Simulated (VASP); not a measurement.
# Zn16HO16 (a cell with a defect) in VASP: single point with PBE

Aim: the single point of Zn16HO16 (a cell with a defect) with PBE.

Everything below comes from runs of VASP 6.6.1. Logs are shortened: lines on timing, memory, paths and dates and some standing lists are left out, and cuts for length are marked.

## Step 1: The cell of the first run

The cell holds a defect, 33 atoms: a = 6.560 Å, b = 6.560 Å, c = 10.588 Å, α = 90.00°, β = 90.00°, γ = 120.00°.

## Step 2: Single point, PBE

The input, INCAR:

```
PREC = Accurate ; ENCUT = 520
EDIFF = 1E-6 ; ISMEAR = -1
SIGMA = 0.01 ; LREAL = Auto
LASPH = True ; NELM = 120
ALGO = Normal ; ISIF = 2
LWAVE = False ; LCHARG = False
GGA = PE ; NELECT = 288.0
NBANDS = 166 ; GGA_COMPAT = False
```

The input, KPOINTS:

```
Automatic mesh
0
Gamma
  1 1 1
```

The input, POSCAR:

```
Zn16HO16
1.0
    6.5598299500      0.0000000000      0.0000000000
   -3.2799149800      5.6809793800      0.0000000000
    0.0000000000      0.0000000000     10.5880969800
Zn O H
16 16 1
Direct
    0.3335782064      0.1668132729      0.2532829956
    0.1659471754      0.3321329887      0.0025184965
    0.3271244750      0.1637318359      0.7540653445
    0.1678015744      0.3361116156      0.5003274195
    0.3330009819      0.6664369391      0.2489143464
    0.1659192461      0.8336929946      0.0025629122
    0.3331398349      0.6667260621      0.7514764262
    0.1678206129      0.8319105236      0.5002149710
    0.8328026161      0.1667918068      0.2532518156
    0.6663387768      0.3329607167      0.0050102284
    0.8363458106      0.1636472166      0.7540993230
    0.6665577639      0.3335634813      0.5065460114
    0.8328552236      0.6661092139      0.2531199953
    0.6675795602      0.8336991917      0.0025607392
    0.8366449368      0.6736943323      0.7542250790
    0.6635671131      0.8319052468      0.5001915411
    0.3345115143      0.1673729125      0.4407215366
    0.1656600926      0.3317743781      0.1899209014
    0.3361017369      0.1679533872      0.9439225429
    0.1701317889      0.3405688481      0.6851981690
    0.3329404774      0.6664554186      0.4340355458
    0.1657920598      0.8338461092      0.1899760588
    0.3331682373      0.6664948598      0.9392477179
    0.1704587033      0.8297711459      0.6850097539
    0.8323357187      0.1673542043      0.4406904853
    0.6663372616      0.3331225416      0.1932865212
    0.8315988361      0.1679931219      0.9439686838
    0.6668772947      0.3339535246      0.6955740067
    0.8324076393      0.6653480891      0.4405127190
    0.6676143620      0.8338068089      0.1899903764
    0.8314461553      0.6630826776      0.9441769981
    0.6587743139      0.8296769086      0.6849796251
   -0.0004860298     -0.0005029360     -0.1904387877
```

Potentials or basis: VASP PAW PBE potentials, release 64 (Zn, O, H).

Run with:

```
$ cat potpaw_PBE.64/Zn/POTCAR potpaw_PBE.64/O/POTCAR potpaw_PBE.64/H/POTCAR > POTCAR
$ mpirun -np 1 vasp_gam > vasp.out
```

OUTCAR:

```text
PREC = Accurate
   ENCUT = 520
   EDIFF = 1E-6
   ISMEAR = -1
   LREAL = Auto
   LASPH = True
   NELM = 120
   ISIF = 2
   GGA = PE
   NELECT = 288.0

 ion  position               nearest neighbor table
   1  0.334  0.167  0.253-  17 1.98  26 1.99  18 2.01  22 2.01
   2  0.166  0.332  0.003-  18 1.98  27 2.00  19 2.00  23 2.01
   3  0.327  0.164  0.754-  33 1.95  19 2.01  28 2.03  20 2.03  24 2.03
   4  0.168  0.336  0.500-  20 1.96  21 2.00  17 2.01  25 2.01
   5  0.333  0.666  0.249-  21 1.96  30 2.00  22 2.00  18 2.00
   6  0.166  0.834  0.003-  22 1.98  19 2.00  31 2.00  23 2.01
   7  0.333  0.667  0.751-  32 1.98  24 1.98  20 1.98  23 1.99
   8  0.168  0.832  0.500-  24 1.96  21 2.00  17 2.01  29 2.01
   9  0.833  0.167  0.253-  25 1.98  26 1.99  18 2.01  30 2.01
  10  0.666  0.333  0.005-  31 1.98  27 1.98  19 1.98  26 1.99
  11  0.836  0.164  0.754-  33 1.95  27 2.01  28 2.03  20 2.03  32 2.03
  12  0.667  0.334  0.507-  28 2.00  29 2.01  25 2.01  17 2.01
  13  0.833  0.666  0.253-  29 1.98  26 1.99  30 2.01  22 2.01
  14  0.668  0.834  0.003-  30 1.98  27 2.00  31 2.00  23 2.01
  15  0.837  0.674  0.754-  33 1.94  31 2.01  28 2.03  24 2.03  32 2.03
  16  0.664  0.832  0.500-  32 1.96  21 2.00  25 2.01  29 2.01
  17  0.335  0.167  0.441-   1 1.98   8 2.01   4 2.01  12 2.01
  18  0.166  0.332  0.190-   2 1.98   5 2.00   9 2.01   1 2.01
  19  0.336  0.168  0.944-  10 1.98   6 2.00   2 2.00   3 2.01
  20  0.170  0.341  0.685-   4 1.96   7 1.98  11 2.03   3 2.03
  21  0.333  0.666  0.434-   5 1.96   4 2.00   8 2.00  16 2.00
[... 9 lines left out ...]
  31  0.831  0.663  0.944-  10 1.98   6 2.00  14 2.00  15 2.01
  32  0.659  0.830  0.685-  16 1.96   7 1.98  15 2.03  11 2.03
  33  1.000  0.999  0.810-  15 1.94  11 1.95   3 1.95

  LATTYP: Found a hexagonal cell.
 ALAT       =     6.5598299500
 C/A-ratio  =     1.6140810144

  Lattice vectors:

 A1 = (   6.5598299500,   0.0000000000,   0.0000000000)
 A2 = (  -3.2799149800,   5.6809793800,   0.0000000000)
 A3 = (   0.0000000000,   0.0000000000,  10.5880969800)

Analysis of symmetry for initial positions (statically):
=====================================================================
 Subroutine PRICEL returns:
 Original cell was already a primitive cell.

 Routine SETGRP: Setting up the symmetry group for a
 hexagonal supercell.

 Subroutine GETGRP returns: Found  1 space group operations
 (whereof  1 operations were pure point group operations)
 out of a pool of 24 trial point group operations.

The static configuration has the point symmetry C_1 .

Analysis of symmetry for dynamics (positions and initial velocities):
=====================================================================
 Subroutine PRICEL returns:
 Original cell was already a primitive cell.

 Routine SETGRP: Setting up the symmetry group for a
 hexagonal supercell.

 Subroutine GETGRP returns: Found  1 space group operations
 (whereof  1 operations were pure point group operations)
 out of a pool of 24 trial point group operations.

The dynamic configuration has the point symmetry C_1 .

 Subroutine INISYM returns: Found  1 space group operations
 (whereof  1 operations are pure point group operations),
 and found     1 'primitive' translations

----------------------------------------------------------------------------------------

                                     Primitive cell

  volume of cell :     394.5788

  direct lattice vectors                    reciprocal lattice vectors
     6.559829950  0.000000000  0.000000000     0.152442976  0.088012993  0.000000000
    -3.279914980  5.680979380  0.000000000     0.000000000  0.176025987  0.000000000
     0.000000000  0.000000000 10.588096980     0.000000000  0.000000000  0.094445678

  length of vectors
     6.559829950  6.559829951 10.588096980     0.176025987  0.176025987  0.094445678

  position of ions in fractional coordinates (direct lattice)
     0.333578206  0.166813273  0.253282996
     0.165947175  0.332132989  0.002518497
     0.327124475  0.163731836  0.754065344
     0.167801574  0.336111616  0.500327420
     0.333000982  0.666436939  0.248914346
     0.165919246  0.833692995  0.002562912
[... 25 lines left out ...]
     0.658774314  0.829676909  0.684979625
     0.999513970  0.999497064  0.809561212

  ion indices of the primitive-cell ions
   primitive index   ion index
                 1           1
                 2           2
                 3           3
                 4           4
                 5           5
                 6           6
[... 25 lines left out ...]
                32          32
                33          33

----------------------------------------------------------------------------------------

 KPOINTS: Automatic mesh

Automatic generation of k-mesh.
 Grid dimensions read from file:
 generate k-points for:    1    1    1

 Generating k-lattice:

  Cartesian coordinates                     Fractional coordinates (reciprocal lattice)
     0.152442976  0.088012993  0.000000000     1.000000000 -0.000000000  0.000000000
     0.000000000  0.176025987  0.000000000     0.000000000  1.000000000  0.000000000
     0.000000000  0.000000000  0.094445678     0.000000000  0.000000000  1.000000000

  Length of vectors
     0.176025987  0.176025987  0.094445678

  Shift w.r.t. Gamma in fractional coordinates (k-lattice)
     0.000000000  0.000000000  0.000000000

 Subroutine IBZKPT returns following result:
 ===========================================

 Found      1 irreducible k-points:

 Following reciprocal coordinates:
            Coordinates               Weight
  0.000000  0.000000  0.000000      1.000000
   k-points           NKPTS =      1   k-points in BZ     NKDIM =      1   number of bands    NBANDS=    166
   number of dos      NEDOS =    301   number of ions     NIONS =     33
   total plane-waves  NPLWV = 200000
   dimension x,y,z NGX =    50 NGY =   50 NGZ =   80
   dimension x,y,z NGXF=   100 NGYF=  100 NGZF=  160
   ions per type =              16  16   1
   NGX,Y,Z   is equivalent  to a cutoff of  12.67, 12.67, 12.56 a.u.
   NGXF,Y,Z  is equivalent  to a cutoff of  25.34, 25.34, 25.12 a.u.
 SYSTEM =  unknown system
   PREC   = accura    normal or accurate (medium, high low for compatibility)
   ISTART =      0    job   : 0-new  1-cont  2-samecut
   ICHARG =      2    charge: 1-file 2-atom 10-const
   ISPIN  =      1    spin polarized calculation?
   LNONCOLLINEAR =      F non collinear calculations
   LSORBIT =      F    spin-orbit coupling
   LASPH  =      T    aspherical Exc in radial PAW
   ENCUT  =  520.0 eV  38.22 Ry    6.18 a.u.  12.20 12.20 19.69*2*pi/ulx,y,z
   NELM   =    120;   NELMIN=  2; NELMDL= -5     # of ELM steps
   EDIFF  = 0.1E-05   stopping-criterion for ELM
   LREAL  =      T    real-space projection
   EDIFFG = 0.1E-04   stopping-criterion for IOM
   NSW    =      0    number of steps for IOM
   IBRION =     -1    ionic relax: 0-MD 1-quasi-New 2-CG
   NFREE  =      0    steps in history (QN), initial steepest desc. (CG)
   ISIF   =      2    stress and relaxation
   ISYM   =      2    0-nonsym 1-usesym 2-fastsym
   POTIM  = 0.5000    time-step for ionic-motion
   TEBEG  =    0.0;   TEEND  =   0.0 temperature during run
   PSTRESS=    0.0 pullay stress
   NELECT =     288.0000    total number of electrons
   NUPDOWN=      -1.0000    fix difference up-down
   EMIN   =  10.00;   EMAX   =-10.00  energy-range for DOS
   EFERMI =   0.00;   METHOD = LEGACY
   ISMEAR =    -1;   SIGMA  =   0.01  broadening in eV -4-tet -1-fermi 0-gaus
   EFERMI_NEDOS =   21; number of points for ismear=-14 and -15
   IALGO  =     38    algorithm
   IMIX   =      4    mixing-type and parameters
     AMIX     =   0.40;   BMIX     =  1.00
     AMIX_MAG =   1.60;   BMIX_MAG =  1.00
  volume/ion in A,a.u.               =      11.96        80.69
  Fermi-wavevector in a.u.,A,eV,Ry     =   1.473990  2.785436 29.560635  2.172645
  Thomas-Fermi vector in A             =   2.588816
   LORBIT       =      0    0 simple, 1 ext, 2 COOP (PROOUT), +10 PAW based schemes
   GGA     = PE    functional components
[... 5 lines left out ...]
 non-spin polarized calculation
  energy-cutoff  :      520.00
  volume of cell :      394.58
 maximum number of plane-waves:      5306
 NGX is ok and might be reduce to    50
   NGX = 25   NGY = 25   NGZ = 39

 number of electron     288.0000103 magnetization

 Free energy of the ion-electron system (eV)
  ---------------------------------------------------
  ext. energy  EPLUGINS =         0.00000000
  ---------------------------------------------------
  free energy    TOTEN  =      -139.24201339 eV

  energy without entropy =     -139.20770886  energy(sigma->0) =     -139.22486113

 E-fermi :   0.9309     XC(G=0): -10.7168

 val. band max:        0.9289199769   @ k =   0.0000   0.0000   0.0000
 cond. band min:       2.6244227642   @ k =   0.0000   0.0000   0.0000
 fundamental gap:      1.6955027874
 Fermi energy:         0.9309309367

 k-point     1 :       0.0000    0.0000    0.0000
  band No.  band energies     occupation
      1     -16.8224      2.00000
      2     -16.5035      2.00000
      3     -16.4686      2.00000
      4     -16.1850      2.00000
      5     -16.1845      2.00000
      6     -16.1844      2.00000
[... 148 lines left out ...]
    155       6.6851      0.00000
    156       6.6868      0.00000
 [bands above 156 left out]

------------------------ aborting loop because EDIFF is reached ----------------------------------------

  FORCE on cell =-STRESS in cart. coord.  units (eV):
  Direction    XX          YY          ZZ          XY          YZ          ZX
  --------------------------------------------------------------------------------------
  -------------------------------------------------------------------------------------
  Total        1.4347841      1.3883866     -4.1404116      0.0035437     -0.0296597     -0.0044366
  in kB        5.8259056      5.6375094    -16.8120392      0.0143891     -0.1204325     -0.0180145
  external PRESSURE =      -1.7828747 kB  Pullay stress =       0.0000000 kB

 VOLUME and BASIS-vectors are now :
 -----------------------------------------------------------------------------
  energy-cutoff  :      520.00
  volume of cell :      394.58
      direct lattice vectors                 reciprocal lattice vectors
     6.559829950  0.000000000  0.000000000     0.152442976  0.088012993  0.000000000
    -3.279914980  5.680979380  0.000000000     0.000000000  0.176025987  0.000000000
     0.000000000  0.000000000 10.588096980     0.000000000  0.000000000  0.094445678

 POSITION                                       TOTAL-FORCE (eV/Angst)
 -----------------------------------------------------------------------------------
      1.64108      0.94766      2.68178        -0.001851     -0.000851     -0.004803
     -0.00078      1.88684      0.02667         0.000106      0.003012     -0.009237
      1.60885      0.93016      7.98412        -0.002992     -0.002501     -0.001754
     -0.00167      1.90944      5.29752        -0.000815     -0.001825     -0.009112
     -0.00143      3.78601      2.63553        -0.000099     -0.000363     -0.013274
     -1.64604      4.73619      0.02714         0.003386     -0.002553     -0.010137
[... 25 lines left out ...]
      1.60018      4.71338      7.25263         0.012730      0.007859      0.006912
      3.27838      5.67812      8.57171        -0.000063      0.000706      0.008054
 -----------------------------------------------------------------------------------
    total drift:                                0.007790      0.001804      0.018389

  FREE ENERGIE OF THE ION-ELECTRON SYSTEM (eV)
  ---------------------------------------------------
  free  energy   TOTEN  =      -139.2420133918 eV

  energy  without entropy=     -139.2077088615  energy(sigma->0) =     -139.22486113
```

Run time: 5.5 min. Hardware: 1 thread of Intel Xeon 8481C, shared host; peak memory 0.46 GiB.

Results:

```yaml
Free_energy: -139.2420 eV
Largest_force: 0.016 eV/Å
```

Forces on the atoms (eV/Å):
```
Zn  -0.002 -0.001 -0.005
Zn   0.000  0.003 -0.009
Zn  -0.003 -0.003 -0.002
Zn  -0.001 -0.002 -0.009
Zn   0.000  0.000 -0.013
Zn   0.003 -0.003 -0.010
Zn   0.000 -0.002  0.011
Zn  -0.001  0.000 -0.010
Zn   0.001 -0.001 -0.004
Zn  -0.001 -0.002  0.007
Zn   0.002 -0.003 -0.003
Zn   0.000 -0.001  0.003
Zn   0.000  0.000 -0.004
Zn  -0.004 -0.002 -0.009
Zn   0.000  0.002 -0.002
Zn   0.000  0.000 -0.010
O    0.001 -0.001  0.003
O    0.000 -0.005  0.006
O   -0.004 -0.001  0.000
O    0.000 -0.010  0.005
O    0.001  0.002  0.002
O   -0.006  0.002  0.006
O   -0.002  0.001  0.005
O   -0.010  0.006  0.007
O    0.002  0.000  0.002
O    0.002  0.002  0.005
O    0.002 -0.002 -0.001
O    0.000 -0.002  0.006
O    0.002  0.001  0.005
O    0.005  0.004  0.005
O   -0.001  0.007  0.000
O    0.013  0.008  0.007
H    0.000  0.001  0.008
```

Caveat: the k points lie up to 1.11 Å⁻¹ apart, too coarse for converged energies, forces and pressures; the cell carries a net charge on a neutralising background, which shifts energy and pressure; the cell is charged against a uniform background, so pressure and absolute levels hang on convention.
